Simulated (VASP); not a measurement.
Crystal: Ge.

```
Ge
1.0
     4.05040    0.00000    0.00000
    -2.02520    3.50775    0.00000
     0.00000    0.00000   10.99336
Ge
4
Direct
  0.66667 0.33333 0.41485
  0.33333 0.66667 0.91485
  0.00000 0.00000 0.47745
  0.00000 0.00000 0.97745
```

Base run:

| Property | Result |
| --- | --- |
| Program | VASP 6.6.1 |
| Functional | r2SCAN |
| Potentials or basis | VASP PAW PBE potentials, release 64 (Ge_d) |
| Cutoff | 520 eV |
| k mesh | 8 × 8 × 3 |
| Occupations | fermi-dirac, width 0.05 eV |
| Spin | no spin polarisation |

Its results: band gap on the k mesh 0.72 eV (least direct gap 0.73 eV); pressure -1.8 GPa; largest force 0.243 eV/Å.

Problem. The run is repeated on the same cell with these changes: functional from r2SCAN to PBE-based screened hybrid with 40 % exact exchange; k mesh from 8 × 8 × 3 to 4 × 4 × 2. What comes out?

Solution. Band gap on the k mesh 1.91 eV (least direct gap 2.23 eV); pressure -2.2 GPa; largest force 0.327 eV/Å.

Several settings changed at once.

Caveats: some runs use coarse meshes; the PAW data sets were made with another functional, which shifts forces and pressure a little.

A k mesh can miss the band edges.

Cost: of two timed runs behind this (inputs of 4 atoms), the shorter took 3.3 min of wall time and the longer 24 min, on 1 to 4 MPI ranks of Intel Xeon 6975P-C (Granite Rapids) or virtual AMD Turin. Among them: r2SCAN single point, 3.3 min on one MPI rank. Launch command of the longer: `mpirun -np 4 vasp_std > vasp.out`. The hosts were shared, so the times are rough.
